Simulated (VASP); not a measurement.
# La2S (I4/mmm) in VASP: further runs

La2S is run at these levels: PBE; tasks: single point.

All numbers are computed with VASP 6.6.1; they aren't measurements. Logs are shortened: lines on timing, memory, paths and dates and some standing lists are left out, and cuts for length are marked.

## 1. The cell of the first run

It takes space group I4/mmm (No. 139, tetragonal). The conventional cell has a = 4.946 Å, b = 4.946 Å, c = 6.974 Å, α = 90.00°, β = 90.00°, γ = 90.00°. Within 4.0 Å of La (site symmetry -4m2) lie 4 S at 3.03 Å and 6 La at 3.49 to 3.50 Å. Within 4.0 Å of S (site symmetry 4/mmm) lie 8 La at 3.03 Å.

## 2. Single point, PBE

The input, INCAR:

```
SYSTEM = La2S
PREC = Accurate ; ENCUT = 520
EDIFF = 1E-7 ; ISMEAR = 0
SIGMA = 0.2 ; LREAL = .False.
LASPH = .True. ; NELM = 80
ALGO = Normal ; ISIF = 2
LWAVE = .False. ; LCHARG = .False.
GGA = PE ; NBANDS = 37
```

The input, KPOINTS:

```
regular mesh
0
Gamma
  6 6 4
  0 0 0
```

The input, POSCAR:

```
La2S
1.0
   -2.4731522146      2.4731522146     -3.4867883620
    2.4731522146      2.4731522146     -3.4867883620
    0.0000000000     -4.9463044292     -6.9735767240
La S
4 2
Direct
    0.1250000000      0.1250000000      0.6250000000
    0.6250000000      0.6250000000      0.1250000000
    0.3750000000      0.3750000000      0.8750000000
    0.8750000000      0.8750000000      0.3750000000
    0.7500000000      0.7500000000      0.7500000000
    0.2500000000      0.2500000000      0.2500000000
```

Potentials or basis: VASP PAW PBE potentials, release 64 (La, S).

Launch:

```sh
> cat potpaw_PBE.64/La/POTCAR potpaw_PBE.64/S/POTCAR > POTCAR
> mpirun -np 1 vasp_std > vasp.out
```

OUTCAR:

```text
SYSTEM = La2S
   PREC = Accurate
   ENCUT = 520
   EDIFF = 1E-7
   ISMEAR = 0
   LREAL = .False.
   LASPH = .True.
   NELM = 80
   ISIF = 2
   GGA = PE

 ion  position               nearest neighbor table
   1  0.125  0.125  0.625-   5 3.03   5 3.03   5 3.03   6 3.03   3 3.49   4 3.49   4 3.50   4 3.50
                             3 3.50   3 3.50
   2  0.625  0.625  0.125-   6 3.03   6 3.03   5 3.03   6 3.03   3 3.49   4 3.49   3 3.50   3 3.50
                             4 3.50   4 3.50
   3  0.375  0.375  0.875-   5 3.03   6 3.03   5 3.03   5 3.03   1 3.49   2 3.49   2 3.50   1 3.50
                             2 3.50   1 3.50
   4  0.875  0.875  0.375-   5 3.03   6 3.03   6 3.03   6 3.03   1 3.49   2 3.49   1 3.50   2 3.50
                             1 3.50   2 3.50
   5  0.750  0.750  0.750-   3 3.03   3 3.03   1 3.03   2 3.03   3 3.03   4 3.03   1 3.03   1 3.03

   6  0.250  0.250  0.250-   4 3.03   4 3.03   1 3.03   2 3.03   3 3.03   4 3.03   2 3.03   2 3.03

  LATTYP: Found a base centered monoclinic cell.
 ALAT       =     8.5496608022
 B/A-ratio  =     0.5785380898
 C/A-ratio  =     1.0000000000
 COS(beta)  =    -0.3305873572

  Lattice vectors:

 A1 = (   2.4731522146,  -2.4731522146,   3.4867883620)
 A2 = (  -2.4731522146,  -2.4731522146,   3.4867883620)
 A3 = (   0.0000000000,  -4.9463044292,  -6.9735767240)

Analysis of symmetry for initial positions (statically):
=====================================================================
 Subroutine PRICEL returns following result:

  LATTYP: Found a body centered tetragonal cell.
 ALAT       =     4.9463044292
 C/A-ratio  =     1.4098559488

  Lattice vectors:

 A1 = (  -2.4731522146,  -2.4731522146,   3.4867883620)
 A2 = (   2.4731522146,   2.4731522146,   3.4867883620)
 A3 = (  -2.4731522146,   2.4731522146,  -3.4867883620)

   2 primitive cells build up your supercell.

 Routine SETGRP: Setting up the symmetry group for a
 base centered monoclinic supercell.

 Subroutine GETGRP returns: Found  4 space group operations
 (whereof  4 operations were pure point group operations)
 out of a pool of  4 trial point group operations.

The static configuration has the point symmetry C_2h.

Analysis of symmetry for dynamics (positions and initial velocities):
=====================================================================
 Subroutine PRICEL returns following result:

  LATTYP: Found a body centered tetragonal cell.
 ALAT       =     4.9463044292
 C/A-ratio  =     1.4098559488

  Lattice vectors:

 A1 = (  -2.4731522146,  -2.4731522146,   3.4867883620)
 A2 = (   2.4731522146,   2.4731522146,   3.4867883620)
 A3 = (  -2.4731522146,   2.4731522146,  -3.4867883620)

   2 primitive cells build up your supercell.

 Routine SETGRP: Setting up the symmetry group for a
 base centered monoclinic supercell.

 Subroutine GETGRP returns: Found  4 space group operations
 (whereof  4 operations were pure point group operations)
 out of a pool of  4 trial point group operations.

The dynamic configuration has the point symmetry C_2h.

 Subroutine INISYM returns: Found  4 space group operations
 (whereof  4 operations are pure point group operations),
 and found     2 'primitive' translations

----------------------------------------------------------------------------------------

                                     Primitive cell

  volume of cell :      85.3075

  direct lattice vectors                    reciprocal lattice vectors
    -2.473152215 -2.473152215  3.486788362    -0.202171139  0.000000000  0.143398437
     2.473152215  2.473152215  3.486788362    -0.000000000  0.202171139  0.143398437
    -2.473152215  2.473152215 -3.486788362    -0.202171139  0.202171139  0.000000000

  length of vectors
     4.938689789  4.938689789  4.938689789     0.247863432  0.247863432  0.285913167

  position of ions in fractional coordinates (direct lattice)
     0.250000000  0.750000000  0.500000000
     0.750000000  0.250000000  0.500000000
     0.500000000  0.500000000  0.000000000

  ion indices of the primitive-cell ions
   primitive index   ion index
                 1           1
                 2           3
                 3           6

----------------------------------------------------------------------------------------

 KPOINTS: regular mesh

Automatic generation of k-mesh.
 Grid dimensions read from file:
 generate k-points for:    6    6    4

 Generating k-lattice:

  Cartesian coordinates                     Fractional coordinates (reciprocal lattice)
    -0.033695190  0.016847595 -0.011949870     0.166666667  0.000000000  0.000000000
     0.033695190  0.016847595 -0.011949870     0.000000000  0.166666667  0.000000000
     0.000000000 -0.025271392 -0.017924805     0.000000000  0.000000000  0.250000000

  Length of vectors
     0.039522230  0.039522230  0.030982929

  Shift w.r.t. Gamma in fractional coordinates (k-lattice)
     0.000000000  0.000000000  0.000000000

 Subroutine IBZKPT returns following result:
 ===========================================

 Found     47 irreducible k-points:

 Following reciprocal coordinates:
            Coordinates               Weight
  0.000000  0.000000  0.000000      1.000000
  0.166667  0.000000  0.000000      4.000000
  0.333333  0.000000  0.000000      4.000000
  0.500000  0.000000  0.000000      2.000000
  0.166667  0.166667  0.000000      2.000000
  0.333333  0.166667  0.000000      4.000000
[... 16 lines left out ...]
 -0.333333  0.166667  0.250000      4.000000
 -0.166667  0.166667  0.250000      4.000000
 [... further k-points ...]
   k-points           NKPTS =     47   k-points in BZ     NKDIM =     47   number of bands    NBANDS=     37
   number of dos      NEDOS =    301   number of ions     NIONS =      6
   total plane-waves  NPLWV = 102400
   dimension x,y,z NGX =    40 NGY =   40 NGZ =   64
   dimension x,y,z NGXF=    80 NGYF=   80 NGZF=  128
   ions per type =               4   2
   NGX,Y,Z   is equivalent  to a cutoff of  13.46, 13.46, 12.44 a.u.
   NGXF,Y,Z  is equivalent  to a cutoff of  26.93, 26.93, 24.89 a.u.
 SYSTEM =  La2S
   PREC   = accura    normal or accurate (medium, high low for compatibility)
   ISTART =      0    job   : 0-new  1-cont  2-samecut
   ICHARG =      2    charge: 1-file 2-atom 10-const
   ISPIN  =      1    spin polarized calculation?
   LNONCOLLINEAR =      F non collinear calculations
   LSORBIT =      F    spin-orbit coupling
   LASPH  =      T    aspherical Exc in radial PAW
   ENCUT  =  520.0 eV  38.22 Ry    6.18 a.u.   9.18  9.18 15.90*2*pi/ulx,y,z
   NELM   =     80;   NELMIN=  2; NELMDL= -5     # of ELM steps
   EDIFF  = 0.1E-06   stopping-criterion for ELM
   LREAL  =      F    real-space projection
   EDIFFG = 0.1E-05   stopping-criterion for IOM
   NSW    =      0    number of steps for IOM
   IBRION =     -1    ionic relax: 0-MD 1-quasi-New 2-CG
   NFREE  =      0    steps in history (QN), initial steepest desc. (CG)
   ISIF   =      2    stress and relaxation
   ISYM   =      2    0-nonsym 1-usesym 2-fastsym
   POTIM  = 0.5000    time-step for ionic-motion
   TEBEG  =    0.0;   TEEND  =   0.0 temperature during run
   PSTRESS=    0.0 pullay stress
   NELECT =      56.0000    total number of electrons
   NUPDOWN=      -1.0000    fix difference up-down
   EMIN   =  10.00;   EMAX   =-10.00  energy-range for DOS
   EFERMI =   0.00;   METHOD = LEGACY
   ISMEAR =     0;   SIGMA  =   0.20  broadening in eV -4-tet -1-fermi 0-gaus
   EFERMI_NEDOS =   21; number of points for ismear=-14 and -15
   IALGO  =     38    algorithm
   IMIX   =      4    mixing-type and parameters
     AMIX     =   0.40;   BMIX     =  1.00
     AMIX_MAG =   1.60;   BMIX_MAG =  1.00
  volume/ion in A,a.u.               =      28.44       191.89
  Fermi-wavevector in a.u.,A,eV,Ry     =   1.129272  2.134014 17.350890  1.275254
  Thomas-Fermi vector in A             =   2.265965
   LORBIT       =      0    0 simple, 1 ext, 2 COOP (PROOUT), +10 PAW based schemes
   GGA     = PE    functional components
   LHFCALC =     F    Hartree Fock is set to
   AEXX    =    0.0000 exact exchange contribution
   IVDW    =     0    specifies the selected vdW correction
   LEPSILON=     F    determine dielectric tensor
   LRPA    =     F    only Hartree local field effects (RPA)
 non-spin polarized calculation
 Gauss-broadening in eV      SIGMA  =   0.20
  energy-cutoff  :      520.00
  volume of cell :      170.62
 maximum number of plane-waves:      4618
 NGX is ok and might be reduce to    40
   NGX = 19   NGY = 19   NGZ = 31

 number of electron      55.9999999 magnetization

 Free energy of the ion-electron system (eV)
  ---------------------------------------------------
  ext. energy  EPLUGINS =         0.00000000
  ---------------------------------------------------
  free energy    TOTEN  =       -34.20563032 eV

  energy without entropy =      -34.04694805  energy(sigma->0) =      -34.12628918

 E-fermi :   8.7508     XC(G=0):  -9.9408

 val. band max:        8.7502036486   @ k =  -0.3333  -0.0000   0.2500
 cond. band min:       8.7727126094   @ k =   0.5000   0.1667   0.5000
 fundamental gap:      0.0225089608
 Fermi energy:         8.7507549927

 k-point     1 :       0.0000    0.0000    0.0000
  band No.  band energies     occupation
      1     -24.4383      2.00000
      2     -24.2188      2.00000
      3     -24.2179      2.00000
      4     -24.0040      2.00000
      5      -8.5029      2.00000
      6      -8.4773      2.00000
[... 29 lines left out ...]
     36      10.2845      0.00000
     37      10.2882      0.00000

 k-point     2 :       0.1667    0.0000    0.0000
  band No.  band energies     occupation
      1     -24.4116      2.00000
      2     -24.2301      2.00000
      3     -24.2041      2.00000
      4     -24.0293      2.00000
      5      -8.8122      2.00000
      6      -8.5026      2.00000
[... 29 lines left out ...]
     36      10.2054      0.00000
     37      10.2361      0.00000
[... 838 lines left out ...]
     36      10.1593      0.00000
     37      10.1900      0.00000

 k-point    24 :      -0.1667    0.1667    0.2500
  band No.  band energies     occupation
      1     -24.3530      2.00000
      2     -24.2715      2.00000
      3     -24.1605      2.00000
      4     -24.0844      2.00000
      5      -8.9641      2.00000
      6      -8.6756      2.00000
[... 29 lines left out ...]
     36      10.1351      0.00000
     37      10.2602      0.00000

 [... further k-points ...]

------------------------ aborting loop because EDIFF is reached ----------------------------------------

  FORCE on cell =-STRESS in cart. coord.  units (eV):
  Direction    XX          YY          ZZ          XY          YZ          ZX
  --------------------------------------------------------------------------------------
  -------------------------------------------------------------------------------------
  Total       -0.0733982     -0.1175095      0.0266446      0.0000000     -0.0020855      0.0000000
  in kB       -0.6892530     -1.1034850      0.2502085      0.0000000     -0.0195840      0.0000000
  external PRESSURE =      -0.5141765 kB  Pullay stress =       0.0000000 kB

 VOLUME and BASIS-vectors are now :
 -----------------------------------------------------------------------------
  energy-cutoff  :      520.00
  volume of cell :      170.62
      direct lattice vectors                 reciprocal lattice vectors
    -2.473152215  2.473152215 -3.486788362    -0.202171139  0.101085569 -0.071699218
     2.473152215  2.473152215 -3.486788362     0.202171139  0.101085569 -0.071699218
     0.000000000 -4.946304429 -6.973576724     0.000000000 -0.101085569 -0.071699218

 POSITION                                       TOTAL-FORCE (eV/Angst)
 -----------------------------------------------------------------------------------
      0.00000     -2.47315     -5.23018        -0.000000      0.001979     -0.000699
      0.00000      2.47315     -5.23018        -0.000000      0.001979     -0.000699
      0.00000     -2.47315     -8.71697        -0.000000     -0.001979      0.000699
      0.00000      2.47315     -8.71697        -0.000000     -0.001979      0.000699
      0.00000      0.00000    -10.46037         0.000000     -0.000000     -0.000000
      0.00000      0.00000     -3.48679         0.000000      0.000000      0.000000
 -----------------------------------------------------------------------------------
    total drift:                                0.000000     -0.000000     -0.000000

  FREE ENERGIE OF THE ION-ELECTRON SYSTEM (eV)
  ---------------------------------------------------
  free  energy   TOTEN  =       -34.2056303180 eV

  energy  without entropy=      -34.0469480465  energy(sigma->0) =      -34.12628918
```

It took 4.5 min on 1 thread of Intel Xeon 6975P-C (Granite Rapids), shared host; peak memory 0.46 GiB.

Results:

* Free energy: -34.2056 eV
* Pressure: -0.1 GPa
* Band gap on the k mesh: zero (bands 28 and 29 overlap by 0.47 eV)

Forces on the atoms (eV/Å):
```
La   0.000  0.002 -0.001
La   0.000  0.002 -0.001
La   0.000 -0.002  0.001
La   0.000 -0.002  0.001
S    0.000  0.000  0.000
S    0.000  0.000  0.000
```

Stress tensor (GPa, compression positive):
```
-0.07  0.00  0.00
 0.00 -0.11  0.00
 0.00  0.00  0.03
```

Levels at points of the mesh, in eV from the Fermi level:
| k point | band 24 | band 25 | band 26 | band 27 | band 28 | band 29 | band 30 | band 31 | band 32 | band 33 |
| --- | --- | --- | --- | --- | --- | --- | --- | --- | --- | --- |
| (0.00, 0.00, 0.00) | -4.34 | -1.47 | -1.46 | -1.14 | -0.31 | 0.18 | 0.19 | 1.12 | 1.12 | 1.13 |
| (0.50, 0.00, 0.00) | -4.22 | -1.00 | -1.00 | -0.11 | -0.11 | 0.39 | 0.39 | 0.79 | 0.79 | 0.82 |
| (0.50, 0.50, 0.00) | -3.94 | -1.40 | -0.45 | -0.31 | -0.27 | 0.18 | 0.19 | 1.07 | 1.12 | 1.12 |
| (0.00, 0.00, 0.50) | -4.90 | -0.80 | -0.80 | -0.79 | -0.79 | -0.19 | -0.19 | 1.04 | 1.04 | 1.26 |
| (0.50, 0.00, 0.50) | -3.94 | -1.42 | -0.47 | -0.31 | -0.26 | 0.18 | 0.19 | 1.08 | 1.12 | 1.12 |
| (0.50, 0.50, 0.50) | -4.22 | -0.99 | -0.99 | -0.10 | -0.10 | 0.39 | 0.39 | 0.80 | 0.80 | 0.82 |

Caveat: spin-orbit coupling is left out, which moves the levels of the heavy elements.

## 3. Single point, PBE

The input, INCAR:

```
SYSTEM = La2S
ALGO     = Normal         ! electronic algorithm
EDIFF    = 1E-7           ! SCF threshold, eV
ENCUT    = 520            ! plane-wave cutoff, eV
GGA      = PE             ! functional
ISIF     = 2              ! what is computed and relaxed
ISMEAR   = 0              ! smearing method
LASPH    = .TRUE.         ! aspherical terms in the spheres
LCHARG   = .FALSE.        ! write CHGCAR
LREAL    = .FALSE.        ! projectors in reciprocal space
LWAVE    = .FALSE.        ! write WAVECAR
NBANDS   = 21             ! bands
NELM     = 80             ! most SCF steps
PREC     = Accurate       ! precision mode
SIGMA    = 0.1            ! smearing width, eV
```

The input, KPOINTS:

```
k-points
0
G
  14 14 14
  0 0 0
```

The input, POSCAR:

```
La2S
1.0
   -2.4731522146      2.4731522146      3.4867883620
    2.4731522146     -2.4731522146      3.4867883620
    2.4731522146      2.4731522146     -3.4867883620
La S
2 1
Direct
    0.7500000000      0.2500000000      0.5000000000
    0.2500000000      0.7500000000      0.5000000000
    0.5000000000      0.5000000000      0.0000000000
```

Potentials or basis: VASP PAW PBE potentials, release 64 (La, S).

Launch:

```sh
> cat potpaw_PBE.64/La/POTCAR potpaw_PBE.64/S/POTCAR > POTCAR
> mpirun -np 1 vasp_std > vasp.out
```

Run time: 4.2 min. Hardware: 1 thread of Intel Xeon 6975P-C (Granite Rapids), shared host; peak memory 0.58 GiB.

It converged, with:

```yaml
Free_energy: -17.0715 eV
Pressure: -0.1 GPa
Band_gap_on_the_k_mesh: zero (bands 14 and 15 overlap by 1.48 eV)
```

Levels at points of the mesh, in eV from the Fermi level:
```
           k point  band 11  band 12  band 13  band 14  band 15  band 16  band 17  band 18
(0.00, 0.00, 0.00)    -5.22    -5.21    -1.48    -1.47    -1.14     1.52     1.52     1.54
(0.50, 0.00, 0.00)    -4.53    -4.34    -0.31     0.17     0.18     1.11     1.11     1.12
(0.50, 0.50, 0.00)    -3.95    -3.94    -1.42    -0.48    -0.27     1.07     1.32     1.48
(0.50, 0.50, 0.50)    -3.95    -3.95    -1.41    -0.46    -0.28     1.06     1.33     1.48
```

Caveat: spin-orbit coupling is left out, which moves the levels of the heavy elements.

The gap in the log of VASP goes by the Fermi energy; the results here count the filled bands.